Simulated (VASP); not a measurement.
The system is CdS.

```
Cd S
1.0
     4.26117    0.00000    0.00000
    -2.13058    3.69028    0.00000
     0.00000    0.00000    5.80417
Cd S
1 1
Direct
  0.00000 0.00000 0.44269
  0.66667 0.33333 0.43431
```

```yaml
Program: VASP 6.6.1
Task: relaxation of cell and atoms
Functional: LDA
Potentials_or_basis: VASP PAW LDA potentials, release 64 (Cd_sv_GW, S)
Cutoff: 630 eV
k_mesh: 7 × 7 × 5
Occupations: fermi-dirac, width 0.05 eV
Spin: no spin polarisation
```

At the start: pressure -2.5 GPa; volume 45.64 Å³/atom.

Problem. How do energy, volume and symmetry change on relaxing?

Solution. Over 16 steps the energy falls by 51.0 meV/atom and the volume is 30.63 Å³/atom (-32.9 %); space group P-6m2 (No. 187, to 0.1 Å) before and after.

The path:
```csv
step,energy change (eV),largest force (eV/Å),pressure (GPa),volume (Å³)
1,0.0000,0.0261,-2.52,91.27
2,-0.0121,0.0179,2.74,82.05
3,-0.0615,0.0058,-0.08,86.19
4,-0.0615,0.0052,-0.02,86.09
5,-0.0616,0.0052,-0.02,85.94
6,-0.0620,0.0048,-0.02,85.57
7,-0.0627,0.0043,-0.02,84.83
8,-0.0640,0.0034,-0.02,83.35
9,-0.0672,0.0013,-0.04,80.39
10,-0.0771,0.0002,-0.11,74.47
11,-0.1017,0.0032,-0.15,62.60
12,-0.0917,0.0111,0.15,57.48
13,-0.1020,0.0050,-0.15,61.99
14,-0.1020,0.0057,-0.13,61.45
15,-0.0947,0.0139,1.42,59.02
16,-0.1021,0.0061,0.00,61.25
```

Final structure:
```cif
data_structure
_symmetry_space_group_name_H-M 'P 1'
_symmetry_Int_Tables_number 1
_cell_length_a 4.1416
_cell_length_b 4.1416
_cell_length_c 4.1234
_cell_angle_alpha 90.000
_cell_angle_beta 90.000
_cell_angle_gamma 120.000
_cell_volume 61.25
loop_
_atom_site_label
_atom_site_type_symbol
_atom_site_fract_x
_atom_site_fract_y
_atom_site_fract_z
_atom_site_occupancy
Cd1 Cd 0.00000 0.00000 0.43536 1
S1 S 0.66667 0.33333 0.44164 1
```

Caveat: the volume moved by over 15 % at a fixed basis, so the end points are rough; the relaxation moved the vacuum too, so the length across it says nothing of the material.

Cost: the LDA cell relaxation behind this (2 atoms in its input) took 6 min on one MPI rank of AMD EPYC 9R45 (Zen 5). Command: `mpirun -np 1 vasp_std > vasp.out`. The host was shared with other jobs, which can slow a run.
